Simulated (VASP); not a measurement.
# AgIr (F-43m) in VASP: single point with PBE

Aim: the single point of AgIr with PBE.

Program: VASP 6.6.1. These are calculated values, not measurements. Logs are shortened: lines on timing, memory, paths and dates and some standing lists are left out, and cuts for length are marked.

**1. The cell of the first run**

The structure is cubic, space group F-43m (No. 216). The conventional cell has a = 5.393 Å, b = 5.393 Å, c = 5.393 Å, α = 90.00°, β = 90.00°, γ = 90.00°. Within 3.1 Å of Ag (site symmetry -43m) lie 4 Ir at 2.34 Å. Ir (site symmetry -43m) has 4 Ag at 2.34 Å within 3.1 Å.

**2. Single point, PBE**

INCAR

```
  PREC = Accurate
  ENCUT = 500
  EDIFF = 1E-6
  ISMEAR = -1
  SIGMA = 0.0339
  LREAL = False
  LASPH = True
  NELM = 120
  ALGO = Normal
  ISIF = 2
  LWAVE = False
  LCHARG = True
  GGA = PE
  LELF = True
  LVHAR = True
  NBANDS = 17
  GGA_COMPAT = False
```

KPOINTS

```
Automatic mesh
0
Gamma
  11 11 11
```

POSCAR

```
AgIr
1.0
    0.0000000000      2.6964570000      2.6964570000
    2.6964570000      0.0000000000      2.6964570000
    2.6964570000      2.6964570000      0.0000000000
Ag Ir
1 1
Direct
    0.0000000000      0.0000000000      0.0000000000
    0.2500000000      0.2500000000      0.2500000000
```

Potentials or basis: VASP PAW PBE potentials, release 64 (Ag, Ir).

Command:

```
$ cat potpaw_PBE.64/Ag/POTCAR potpaw_PBE.64/Ir/POTCAR > POTCAR
$ mpirun -np 1 vasp_std > vasp.out
```

OUTCAR:

```text
PREC = Accurate
   ENCUT = 500
   EDIFF = 1E-6
   ISMEAR = -1
   LREAL = False
   LASPH = True
   NELM = 120
   ISIF = 2
   GGA = PE

 ion  position               nearest neighbor table
   1  0.000  0.000  0.000-   2 2.34   2 2.34   2 2.34   2 2.34
   2  0.250  0.250  0.250-   1 2.34   1 2.34   1 2.34   1 2.34

  LATTYP: Found a face centered cubic cell.
 ALAT       =     5.3929140000

  Lattice vectors:

 A1 = (   0.0000000000,   2.6964570000,   2.6964570000)
 A2 = (   2.6964570000,   0.0000000000,   2.6964570000)
 A3 = (   2.6964570000,   2.6964570000,   0.0000000000)

Analysis of symmetry for initial positions (statically):
=====================================================================
 Subroutine PRICEL returns:
 Original cell was already a primitive cell.

 Routine SETGRP: Setting up the symmetry group for a
 face centered cubic supercell.

 Subroutine GETGRP returns: Found 24 space group operations
 (whereof 24 operations were pure point group operations)
 out of a pool of 48 trial point group operations.

The static configuration has the point symmetry T_d .

Analysis of symmetry for dynamics (positions and initial velocities):
=====================================================================
 Subroutine PRICEL returns:
 Original cell was already a primitive cell.

 Routine SETGRP: Setting up the symmetry group for a
 face centered cubic supercell.

 Subroutine GETGRP returns: Found 24 space group operations
 (whereof 24 operations were pure point group operations)
 out of a pool of 48 trial point group operations.

The dynamic configuration has the point symmetry T_d .

 Subroutine INISYM returns: Found 24 space group operations
 (whereof 24 operations are pure point group operations),
 and found     1 'primitive' translations

----------------------------------------------------------------------------------------

                                     Primitive cell

  volume of cell :      39.2112

  direct lattice vectors                    reciprocal lattice vectors
     0.000000000  2.696457000  2.696457000    -0.185428509  0.185428509  0.185428509
     2.696457000  0.000000000  2.696457000     0.185428509 -0.185428509  0.185428509
     2.696457000  2.696457000  0.000000000     0.185428509  0.185428509 -0.185428509

  length of vectors
     3.813366060  3.813366060  3.813366060     0.321171598  0.321171598  0.321171598

  position of ions in fractional coordinates (direct lattice)
     0.000000000  0.000000000  0.000000000
     0.250000000  0.250000000  0.250000000

  ion indices of the primitive-cell ions
   primitive index   ion index
                 1           1
                 2           2

----------------------------------------------------------------------------------------

 KPOINTS: Automatic mesh

Automatic generation of k-mesh.
 Grid dimensions read from file:
 generate k-points for:   11   11   11

 Generating k-lattice:

  Cartesian coordinates                     Fractional coordinates (reciprocal lattice)
    -0.016857137  0.016857137  0.016857137     0.090909091  0.000000000  0.000000000
     0.016857137 -0.016857137  0.016857137     0.000000000  0.090909091  0.000000000
     0.016857137  0.016857137 -0.016857137     0.000000000  0.000000000  0.090909091

  Length of vectors
     0.029197418  0.029197418  0.029197418

  Shift w.r.t. Gamma in fractional coordinates (k-lattice)
     0.000000000  0.000000000  0.000000000

 Subroutine IBZKPT returns following result:
 ===========================================

 Found     56 irreducible k-points:

 Following reciprocal coordinates:
            Coordinates               Weight
  0.000000  0.000000  0.000000      1.000000
  0.090909  0.000000  0.000000      8.000000
  0.181818  0.000000  0.000000      8.000000
  0.272727  0.000000  0.000000      8.000000
  0.363636  0.000000  0.000000      8.000000
  0.454545  0.000000  0.000000      8.000000
[... 16 lines left out ...]
 -0.272727  0.181818  0.000000     24.000000
 -0.181818  0.181818  0.000000     12.000000
 [... further k-points ...]
   k-points           NKPTS =     56   k-points in BZ     NKDIM =     56   number of bands    NBANDS=     17
   number of dos      NEDOS =    301   number of ions     NIONS =      2
   total plane-waves  NPLWV =  21952
   dimension x,y,z NGX =    28 NGY =   28 NGZ =   28
   dimension x,y,z NGXF=    56 NGYF=   56 NGZF=   56
   ions per type =               1   1
   NGX,Y,Z   is equivalent  to a cutoff of  12.21, 12.21, 12.21 a.u.
   NGXF,Y,Z  is equivalent  to a cutoff of  24.41, 24.41, 24.41 a.u.
 SYSTEM =  unknown system
   PREC   = accura    normal or accurate (medium, high low for compatibility)
   ISTART =      0    job   : 0-new  1-cont  2-samecut
   ICHARG =      2    charge: 1-file 2-atom 10-const
   ISPIN  =      1    spin polarized calculation?
   LNONCOLLINEAR =      F non collinear calculations
   LSORBIT =      F    spin-orbit coupling
   LASPH  =      T    aspherical Exc in radial PAW
   ENCUT  =  500.0 eV  36.75 Ry    6.06 a.u.   6.95  6.95  6.95*2*pi/ulx,y,z
   NELM   =    120;   NELMIN=  2; NELMDL= -5     # of ELM steps
   EDIFF  = 0.1E-05   stopping-criterion for ELM
   LREAL  =      F    real-space projection
   EDIFFG = 0.1E-04   stopping-criterion for IOM
   NSW    =      0    number of steps for IOM
   IBRION =     -1    ionic relax: 0-MD 1-quasi-New 2-CG
   NFREE  =      0    steps in history (QN), initial steepest desc. (CG)
   ISIF   =      2    stress and relaxation
   ISYM   =      2    0-nonsym 1-usesym 2-fastsym
   POTIM  = 0.5000    time-step for ionic-motion
   TEBEG  =    0.0;   TEEND  =   0.0 temperature during run
   PSTRESS=    0.0 pullay stress
   NELECT =      20.0000    total number of electrons
   NUPDOWN=      -1.0000    fix difference up-down
   EMIN   =  10.00;   EMAX   =-10.00  energy-range for DOS
   EFERMI =   0.00;   METHOD = LEGACY
   ISMEAR =    -1;   SIGMA  =   0.03  broadening in eV -4-tet -1-fermi 0-gaus
   EFERMI_NEDOS =   21; number of points for ismear=-14 and -15
   IALGO  =     38    algorithm
   IMIX   =      4    mixing-type and parameters
     AMIX     =   0.40;   BMIX     =  1.00
     AMIX_MAG =   1.60;   BMIX_MAG =  1.00
  volume/ion in A,a.u.               =      19.61       132.31
  Fermi-wavevector in a.u.,A,eV,Ry     =   1.308021  2.471801 23.278460  1.710919
  Thomas-Fermi vector in A             =   2.438716
   LORBIT       =      0    0 simple, 1 ext, 2 COOP (PROOUT), +10 PAW based schemes
   GGA     = PE    functional components
   LHFCALC =     F    Hartree Fock is set to
   AEXX    =    0.0000 exact exchange contribution
   IVDW    =     0    specifies the selected vdW correction
   LEPSILON=     F    determine dielectric tensor
   LRPA    =     F    only Hartree local field effects (RPA)
 non-spin polarized calculation
  energy-cutoff  :      500.00
  volume of cell :       39.21
 maximum number of plane-waves:      1010
   NGX = 13   NGY = 13   NGZ = 13

 number of electron      20.0000006 magnetization

 Free energy of the ion-electron system (eV)
  ---------------------------------------------------
  ext. energy  EPLUGINS =         0.00000000
  ---------------------------------------------------
  free energy    TOTEN  =        -6.22535242 eV

  energy without entropy =       -6.20074459  energy(sigma->0) =       -6.21304850

 E-fermi :   6.1506     XC(G=0): -11.4067

 val. band max:        6.1421439488   @ k =  -0.3636   0.1818   0.0000
 cond. band min:       6.1533290968   @ k =  -0.3636   0.3636   0.1818
 fundamental gap:      0.0111851480
 Fermi energy:         6.1505664713

 k-point     1 :       0.0000    0.0000    0.0000
  band No.  band energies     occupation
      1      -1.2141      2.00000
      2      -0.1433      2.00000
      3      -0.1433      2.00000
      4       0.0173      2.00000
      5       0.0173      2.00000
      6       0.0173      2.00000
[... 9 lines left out ...]
     16      18.5856      0.00000
     17      20.4210      0.00000

 k-point     2 :       0.0909    0.0000    0.0000
  band No.  band energies     occupation
      1      -1.0754      2.00000
      2      -0.2314      2.00000
      3      -0.2314      2.00000
      4       0.0187      2.00000
      5       0.1266      2.00000
      6       0.1266      2.00000
[... 9 lines left out ...]
     16      19.2555      0.00000
     17      20.2189      0.00000

 k-point     3 :       0.1818    0.0000    0.0000
  band No.  band energies     occupation
      1      -0.7283      2.00000
      2      -0.3119      2.00000
      3      -0.3119      2.00000
      4       0.0790      2.00000
      5       0.2553      2.00000
      6       0.2553      2.00000
[... 9 lines left out ...]
     16      19.8503      0.00000
     17      20.1557      0.00000

 k-point     4 :       0.2727    0.0000    0.0000
  band No.  band energies     occupation
      1      -0.4677      2.00000
      2      -0.3179      2.00000
      3      -0.3179      2.00000
      4       0.3045      2.00000
      5       0.3045      2.00000
      6       0.4296      2.00000
[... 9 lines left out ...]
     16      20.2152      0.00000
     17      20.2153      0.00000

 k-point     5 :       0.3636    0.0000    0.0000
  band No.  band energies     occupation
      1      -0.4229      2.00000
      2      -0.2489      2.00000
      3      -0.2489      2.00000
      4       0.2547      2.00000
      5       0.2547      2.00000
      6       1.0064      2.00000
[... 9 lines left out ...]
     16      20.2821      0.00000
     17      20.2821      0.00000

 k-point     6 :       0.4545    0.0000    0.0000
  band No.  band energies     occupation
      1      -0.4284      2.00000
      2      -0.1431      2.00000
      3      -0.1431      2.00000
      4       0.1513      2.00000
      5       0.1513      2.00000
      6       1.3531      2.00000
[... 9 lines left out ...]
     16      20.3177      0.00000
     17      20.3178      0.00000

 k-point     7 :       0.0909    0.0909    0.0000
  band No.  band energies     occupation
      1      -1.0286      2.00000
      2      -0.3446      2.00000
      3      -0.0796      2.00000
      4       0.0138      2.00000
      5       0.0138      2.00000
      6       0.2191      2.00000
[... 9 lines left out ...]
     16      19.3063      0.00000
     17      20.4282      0.00000

 k-point     8 :       0.1818    0.0909    0.0000
  band No.  band energies     occupation
      1      -0.7571      2.00000
      2      -0.4244      2.00000
      3      -0.1250      2.00000
      4       0.0329      2.00000
      5       0.1270      2.00000
      6       0.3367      2.00000
[... 9 lines left out ...]
     16      18.7045      0.00000
     17      20.4125      0.00000
[... 203 lines left out ...]
      1      -0.6719      2.00000
      2      -0.2887      2.00000
      3      -0.0567      2.00000
      4       0.3033      2.00000
      5       0.3222      2.00000
      6       1.0670      2.00000
[... 9 lines left out ...]
     16      19.3997      0.00000
     17      21.6522      0.00000

 k-point    20 :       0.4545    0.1818    0.0000
  band No.  band energies     occupation
      1      -0.6097      2.00000
      2      -0.3592      2.00000
      3      -0.1140      2.00000
      4       0.2979      2.00000
      5       0.3638      2.00000
      6       1.7005      2.00000
[... 9 lines left out ...]
     16      20.9203      0.00000
     17      21.6316      0.00000

 k-point    21 :      -0.4545    0.1818    0.0000
  band No.  band energies     occupation
      1      -0.5842      2.00000
      2      -0.2968      2.00000
      3      -0.2329      2.00000
      4       0.2214      2.00000
      5       0.4505      2.00000
      6       1.9556      2.00000
[... 9 lines left out ...]
     16      21.3208      0.00000
     17      21.8981      0.00000

 k-point    22 :      -0.3636    0.1818    0.0000
  band No.  band energies     occupation
      1      -0.5356      2.00000
      2      -0.3719      2.00000
      3      -0.1941      2.00000
      4       0.1276      2.00000
      5       0.5341      2.00000
      6       1.8272      2.00000
[... 9 lines left out ...]
     16      20.9429      0.00000
     17      21.5059      0.00000

 k-point    23 :      -0.2727    0.1818    0.0000
  band No.  band energies     occupation
      1      -0.4757      2.00000
      2      -0.4251      2.00000
      3      -0.1952      2.00000
      4       0.0937      2.00000
      5       0.5639      2.00000
      6       1.3385      2.00000
[... 9 lines left out ...]
     16      20.4087      0.00000
     17      21.1060      0.00000

 k-point    24 :      -0.1818    0.1818    0.0000
  band No.  band energies     occupation
      1      -0.5070      2.00000
      2      -0.3675      2.00000
      3      -0.2303      2.00000
      4       0.1015      2.00000
      5       0.5140      2.00000
      6       0.6958      2.00000
[... 9 lines left out ...]
     16      19.7616      0.00000
     17      20.5578      0.00000

 [... further k-points ...]
[... 5 lines left out ...]
  --------------------------------------------------------------------------------------
  -------------------------------------------------------------------------------------
  Total        9.0463143      9.0463143      9.0463143      0.0000000     -0.0000000      0.0000000
  in kB      369.6338730    369.6338730    369.6338730      0.0000000     -0.0000000      0.0000000
  external PRESSURE =     369.6338730 kB  Pullay stress =       0.0000000 kB

 VOLUME and BASIS-vectors are now :
 -----------------------------------------------------------------------------
  energy-cutoff  :      500.00
  volume of cell :       39.21
      direct lattice vectors                 reciprocal lattice vectors
     0.000000000  2.696457000  2.696457000    -0.185428509  0.185428509  0.185428509
     2.696457000  0.000000000  2.696457000     0.185428509 -0.185428509  0.185428509
     2.696457000  2.696457000  0.000000000     0.185428509  0.185428509 -0.185428509

 POSITION                                       TOTAL-FORCE (eV/Angst)
 -----------------------------------------------------------------------------------
      0.00000      0.00000      0.00000         0.000000     -0.000000     -0.000000
      1.34823      1.34823      1.34823        -0.000000      0.000000      0.000000
 -----------------------------------------------------------------------------------
    total drift:                                0.000000      0.000000      0.000000

  FREE ENERGIE OF THE ION-ELECTRON SYSTEM (eV)
  ---------------------------------------------------
  free  energy   TOTEN  =        -6.2253524203 eV

  energy  without entropy=       -6.2007445851  energy(sigma->0) =       -6.21304850
```

Wall time 30 s (1 thread of Intel Xeon Platinum 8259CL at 2.50GHz (Skylake/Cascade Lake), shared host); peak memory 0.18 GiB.

What came out:

* Free energy: -6.2254 eV
* Pressure: 37.0 GPa
* Band gap on the k mesh: zero (bands 10 and 11 overlap by 0.51 eV)

Levels at points of the mesh, in eV from the Fermi level:
| k point | band 7 | band 8 | band 9 | band 10 | band 11 | band 12 | band 13 | band 14 |
| --- | --- | --- | --- | --- | --- | --- | --- | --- |
| (0.00, 0.00, 0.00) | -1.97 | -1.97 | -1.97 | -0.06 | -0.06 | 12.01 | 12.35 | 12.35 |

Caveat: the cell stands under pressure; spin-orbit coupling is left out, which moves the levels of the heavy elements.
